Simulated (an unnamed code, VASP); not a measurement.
**MgCd5O6: VASP beside the unnamed code**

```
Mg Cd O
1.0
     3.30297    0.00000    0.00000
    -1.65149    2.86046    0.00000
     0.00000    0.00000   16.38925
Mg Cd O
1 5 6
Cartesian
  0.0000 0.0000 8.1946
  1.6515 0.9535 10.7750
  0.0000 1.9070 5.6142
  1.6515 0.9535 2.8069
  0.0000 0.0000 0.0000
  0.0000 1.9070 13.5824
  0.0000 1.9070 9.3286
  1.6515 0.9535 7.0607
  0.0000 0.0000 4.2133
  0.0000 1.9070 1.4042
  1.6515 0.9535 14.9851
  0.0000 0.0000 12.1759
```

Alike in both runs: task single point; functional PBE; k mesh 6 × 6 × 1; occupations gaussian, width 0.1 eV; collinear spin.

|  | VASP | unnamed code |
| --- | --- | --- |
| version | VASP 6.6.1 | unnamed code |
| potentials or method | VASP PAW PBE potentials, release 64 (Mg_sv, Cd_sv_GW, O) | scalar-relativistic, plane waves, PAW |
| plane-wave cutoff (eV) | 840 | 420 |
| valence electrons in the cell | 146 | 146 |

The unnamed code gave:

```
gap on the k mesh at the Fermi level (eV) : none
pressure (GPa)                            : 0.1
rms of the force components (eV/Å)        : 0.008
net moment per atom (μB)                  : 0.00
```

Q: Estimate VASP's values.

A: gap on the k mesh at the Fermi level (eV): none; pressure (GPa): -0.1; rms of the force components (eV/Å): 0.009; net moment per atom (μB): 0.00.

Atom by atom the forces differ by 0.003 eV/Å (rms over components). A gap of «none» marks a metal or a gap that the smearing closes. The unnamed code's warnings: seeded moment not kept.

The k mesh is coarse, so the values compare programs but aren't converged.

Run times:

|  | VASP | unnamed code |
| --- | --- | --- |
| wall time | not given | 3 s |
| run on | 1 core | 4 threads |
| processor | Intel Xeon 6975P-C (Granite Rapids) | Intel Xeon 6975P-C (Granite Rapids) |
| launch command | `mpirun -np 1 vasp_std > vasp.out` | `dft run input.yaml --threads 4 --pin off --max-ram 8192MiB --backend cpu --events-out ev --progress --plain --runs-dir out` |

Each time is that of a single run on a host shared with other jobs, which can slow it. A run may also have computed things that aren't shown. The unnamed code was a development build. These times show the scale of the cost.
